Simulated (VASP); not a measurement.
# GaN (F-43m) in VASP: G0W0 quasiparticle levels with PBE

Aim: the G0W0 quasiparticle levels of GaN with PBE.

Program: VASP 6.6.1. These are calculated values, not measurements. Logs are shortened: lines on timing, memory, paths and dates and some standing lists are left out, and cuts for length are marked.

## Step 1: The cell of the first run

The structure is cubic, space group F-43m (No. 216). The conventional cell has a = 4.543 Å, b = 4.543 Å, c = 4.543 Å, α = 90.00°, β = 90.00°, γ = 90.00°. Within 2.6 Å of Ga (site symmetry -43m) lie 4 N at 1.97 Å. N (site symmetry -43m) has 4 Ga at 1.97 Å within 2.6 Å.

## Step 2: G0W0 quasiparticle levels, PBE

The input, POSCAR:

```
GaN
1.0
    0.0000000000      2.2714420665      2.2714420665
    2.2714420665      0.0000000000      2.2714420665
    2.2714420665      2.2714420665      0.0000000000
Ga N
1 1
Direct
    0.0000000000      0.0000000000      0.0000000000
    0.2500000000      0.2500000000      0.2500000000
```

The input, INCAR.step1:

```
ALGO = Normal
EDIFF = 1E-8
ENCUT = 500
GGA = PE
ISMEAR = 0
LASPH = True
LCHARG = False
LREAL = False
LWAVE = True
NELM = 80
PREC = Accurate
SIGMA = 0.01
```

The input, INCAR.step2:

```
ALGO = Exact
EDIFF = 1E-8
ENCUT = 500
GGA = PE
ISMEAR = 0
ISTART = 1
LASPH = True
LCHARG = False
LOPTICS = True
LREAL = False
LWAVE = True
NBANDS = 106
NELM = 1
PREC = Accurate
SIGMA = 0.01
```

The input, INCAR.step3:

```
ALGO = EVGW0
EDIFF = 1E-8
ENCUT = 500
ENCUTGW = 150.0
GGA = PE
ISMEAR = 0
ISTART = 1
LASPH = True
LCHARG = False
LREAL = False
LWAVE = False
NBANDS = 106
NBANDSGW = 17
NELMGW = 1
NOMEGA = 96
OMEGAMAX = 20
PREC = Accurate
PRECFOCK = Fast
SIGMA = 0.01
```

The input, KPOINTS:

```
k-points
0
Gamma
  6 6 6
```

Potentials or basis: VASP PAW PBE potentials, release 64 (Ga_d_GW, N_GW).

The run is started by

```sh
> cat potpaw_PBE.64/Ga_d_GW/POTCAR potpaw_PBE.64/N_GW/POTCAR > POTCAR
> cp INCAR.step1 INCAR
> mpirun -np 1 vasp_std > vasp.out
> cp INCAR.step2 INCAR
> mpirun -np 1 vasp_std > vasp.out
> cp INCAR.step3 INCAR
> mpirun -np 1 vasp_std > vasp.out
```

OUTCAR:

```text
EDIFF = 1E-8
   ENCUT = 500
   ENCUTGW = 150.0
   GGA = PE
   ISMEAR = 0
   ISTART = 1
   LASPH = True
   LREAL = False
   NELMGW = 1
   PREC = Accurate
   PRECFOCK = Fast

 ion  position               nearest neighbor table
   1  0.000  0.000  0.000-   2 1.97   2 1.97   2 1.97   2 1.97
   2  0.250  0.250  0.250-   1 1.97   1 1.97   1 1.97   1 1.97

  LATTYP: Found a face centered cubic cell.
 ALAT       =     4.5428841330

  Lattice vectors:

 A1 = (   0.0000000000,   2.2714420665,   2.2714420665)
 A2 = (   2.2714420665,   0.0000000000,   2.2714420665)
 A3 = (   2.2714420665,   2.2714420665,   0.0000000000)

Analysis of symmetry for initial positions (statically):
=====================================================================
 Subroutine PRICEL returns:
 Original cell was already a primitive cell.

 Routine SETGRP: Setting up the symmetry group for a
 face centered cubic supercell.

 Subroutine GETGRP returns: Found 24 space group operations
 (whereof 24 operations were pure point group operations)
 out of a pool of 48 trial point group operations.

The static configuration has the point symmetry T_d .

Analysis of symmetry for dynamics (positions and initial velocities):
=====================================================================
 Subroutine PRICEL returns:
 Original cell was already a primitive cell.

 Routine SETGRP: Setting up the symmetry group for a
 face centered cubic supercell.

 Subroutine GETGRP returns: Found 24 space group operations
 (whereof 24 operations were pure point group operations)
 out of a pool of 48 trial point group operations.

The dynamic configuration has the point symmetry T_d .

 Subroutine INISYM returns: Found 24 space group operations
 (whereof 24 operations are pure point group operations),
 and found     1 'primitive' translations

----------------------------------------------------------------------------------------

                                     Primitive cell

  volume of cell :      23.4388

[... 40 lines left out ...]

 Found     16 irreducible k-points:

 Following reciprocal coordinates:
            Coordinates               Weight
  0.000000  0.000000  0.000000      1.000000
  0.166667  0.000000  0.000000      8.000000
  0.333333  0.000000  0.000000      8.000000
  0.500000  0.000000  0.000000      4.000000
  0.166667  0.166667  0.000000      6.000000
  0.333333  0.166667  0.000000     24.000000
[... 8 lines left out ...]
 -0.333333  0.333333  0.166667     24.000000
 -0.333333  0.500000  0.166667     12.000000
   k-points           NKPTS =     16   k-points in BZ     NKDIM =    216   number of bands    NBANDS=    106
   number of dos      NEDOS =    301   number of ions     NIONS =      2
   total plane-waves  NPLWV =  13824
   dimension x,y,z NGX =    24 NGY =   24 NGZ =   24
   dimension x,y,z NGXF=    48 NGYF=   48 NGZF=   48
   ions per type =               1   1
   NGX,Y,Z   is equivalent  to a cutoff of  12.42, 12.42, 12.42 a.u.
   NGXF,Y,Z  is equivalent  to a cutoff of  24.84, 24.84, 24.84 a.u.
 SYSTEM =  unknown system
   PREC   = accura    normal or accurate (medium, high low for compatibility)
   ISTART =      1    job   : 0-new  1-cont  2-samecut
   ICHARG =      0    charge: 1-file 2-atom 10-const
   ISPIN  =      1    spin polarized calculation?
   LNONCOLLINEAR =      F non collinear calculations
   LSORBIT =      F    spin-orbit coupling
   LASPH  =      T    aspherical Exc in radial PAW
   ENCUT  =  500.0 eV  36.75 Ry    6.06 a.u.   5.86  5.86  5.86*2*pi/ulx,y,z
   NELM   =     60;   NELMIN=  2; NELMDL=  0     # of ELM steps
   EDIFF  = 0.1E-07   stopping-criterion for ELM
   LREAL  =      F    real-space projection
   EDIFFG = 0.1E-06   stopping-criterion for IOM
   NSW    =      0    number of steps for IOM
   IBRION =     -1    ionic relax: 0-MD 1-quasi-New 2-CG
   NFREE  =      0    steps in history (QN), initial steepest desc. (CG)
   ISIF   =      0    stress and relaxation
   ISYM   =      3    0-nonsym 1-usesym 2-fastsym
   POTIM  = 0.5000    time-step for ionic-motion
   TEBEG  =    0.0;   TEEND  =   0.0 temperature during run
   PSTRESS=    0.0 pullay stress
   NELECT =      18.0000    total number of electrons
   NUPDOWN=      -1.0000    fix difference up-down
   EMIN   =  10.00;   EMAX   =-10.00  energy-range for DOS
   EFERMI =   0.00;   METHOD = LEGACY
   ISMEAR =     0;   SIGMA  =   0.01  broadening in eV -4-tet -1-fermi 0-gaus
   EFERMI_NEDOS =   21; number of points for ismear=-14 and -15
   IALGO  =     38    algorithm
   IMIX   =      4    mixing-type and parameters
     AMIX     =   0.40;   BMIX     =  1.00
     AMIX_MAG =   1.60;   BMIX_MAG =  1.00
  volume/ion in A,a.u.               =      11.72        79.09
  Fermi-wavevector in a.u.,A,eV,Ry     =   1.499181  2.833041 30.579679  2.247543
  Thomas-Fermi vector in A             =   2.610844
   LORBIT       =      0    0 simple, 1 ext, 2 COOP (PROOUT), +10 PAW based schemes
   GGA     = PE    functional components
   LHFCALC =     T    Hartree Fock is set to
   PRECFOCK=fast      Normal, Fast or Accurate (Low or Medium for compatibility)
   ENCUT4O =  -1.0   cutoff for four orbital integrals eV
   NKREDX  =     1    reduce k-point grid by
   NKREDY  =     1    reduce k-point grid by
   NKREDZ  =     1    reduce k-point grid by
   AEXX    =    1.0000 exact exchange contribution
   HFSCREEN=    0.0000 screening length (either q_TF or 0.3 A-1)
   HFSCREENC=   0.0000 screening length for correlation (either q_TF or 0.3 A-1)
   ENCUTFOCK=  -1.0 apply spherical cutoff to Coloumb kernel
   IVDW    =     0    specifies the selected vdW correction
   LEPSILON=     F    determine dielectric tensor
   LRPA    =     F    only Hartree local field effects (RPA)
   LRPAFORCE           =     F    calculate RPA forces
   ENCUTGW             = 150.0    cutoff for response function in eV
   ENCUTGWSOFT         = 120.0    soft cutoff for Coulomb kernel in GW response function in eV
   ENCUTLF             =  -1.0    cutoff for local field effects
   NELMGW              =     1    number of iterations in solving QP/BSE equation
   NELMHF              =     1    number of iterations in the inner HF iteration
   NKREDLFX            =     1    NKREDLFY  =   1   NKREDLFZ  =   1
 non-spin polarized calculation
 Gauss-broadening in eV      SIGMA  =   0.01
  energy-cutoff  :      500.00
  volume of cell :       23.44
 maximum number of plane-waves:       609
  NGX = 14; NGY = 14; NGZ = 14
   NGX = 11   NGY = 11   NGZ = 11
 maximum number of plane-waves:       113

 QP shifts <psi_nk| G(iteration)W_0 |psi_nk>: iteration 1
 for sc-GW calculations column KS-energies equals QP-energies in previous step
 and V_xc(KS)=  KS-energies - (<T + V_ion + V_H > + <T+V_H+V_ion>^1  + <V_x>^1)

 k-point   1 :       0.0000    0.0000    0.0000
  band No.  KS-energies  QP-energies   sigma(KS)   V_xc(KS)     V^pw_x(r,r')   Z            occupation Imag(sigma)

      1     -10.8806     -11.8642     -16.3538     -14.8351     -24.5193       0.6476       2.0000       0.9667
      2      -8.6231     -11.4879     -25.4797     -21.5049     -34.8212       0.7208       2.0000       0.1684
      3      -8.6231     -11.4879     -25.4797     -21.5049     -34.8212       0.7208       2.0000       0.1684
      4      -8.6231     -11.4879     -25.4797     -21.5049     -34.8212       0.7208       2.0000       0.1684
      5      -8.3297     -11.2938     -25.8842     -21.8073     -35.1880       0.7270       2.0000       0.1132
      6      -8.3297     -11.2938     -25.8842     -21.8073     -35.1880       0.7270       2.0000       0.1132
[... 311 lines left out ...]
      3      -8.4357     -11.3567     -25.7524     -21.7202     -35.1254       0.7244       2.0000       0.1519
      4      -8.3366     -11.2784     -25.9063     -21.8559     -35.2878       0.7263       2.0000       0.1433
      5      -8.2925     -11.2542     -25.9228     -21.8502     -35.2536       0.7272       2.0000       0.1183
      6      -6.4358      -8.3237     -22.3169     -19.6747     -30.5740       0.7145       2.0000       0.4145
[... 9 lines left out ...]
     16      27.3827      28.1786     -11.6901     -12.7167      -4.5187       0.7752       0.0000      -1.0833
     17      28.9014      29.7860     -11.1583     -12.2782      -4.4882       0.7898       0.0000      -0.9210
```

OUTCAR.step2:

```text
EDIFF = 1E-8
   ENCUT = 500
   GGA = PE
   ISMEAR = 0
[... 928 lines left out ...]
  --------------------------------------------------------------------------------------------------------------
     0.00000     7.59010     7.59010     7.59010    -0.00000     0.00000    -0.00000
     1.89074     3.96450     3.96450     3.96450    -0.00000     0.00000    -0.00000
     3.78149     4.39954     4.39954     4.39954     0.00000     0.00000     0.00000
     5.67223     5.67969     5.67969     5.67969    -0.00000    -0.00000    -0.00000
     7.56298    -0.14253    -0.14253    -0.14253     0.00000    -0.00000     0.00000
     9.45372    -0.68656    -0.68656    -0.68656     0.00000     0.00000     0.00000
[... 92 lines left out ...]
   185.29292     0.97411     0.97411     0.97411     0.00000    -0.00000     0.00000
   187.18367     0.97475     0.97475     0.97475     0.00000    -0.00000     0.00000
```

It took 6.2 min on 1 thread of AMD EPYC 9R45 (Zen 5), shared host; peak memory 0.47 GiB.

Results:

| Property | Result |
| --- | --- |
| Quasiparticle gap | 2.64 eV |
| Least direct quasiparticle gap | 2.64 eV |
| Band gap of the starting levels on the mesh | 1.57 eV |
| Least direct gap of the starting levels on the mesh | 1.57 eV |

Caveat: the k points lie up to 0.40 Å⁻¹ apart; bands, screening cutoff and mesh are small and nothing is extrapolated, so the quasiparticle values aren't converged; the structure was generated, so it needn't be the stable form of GaN.
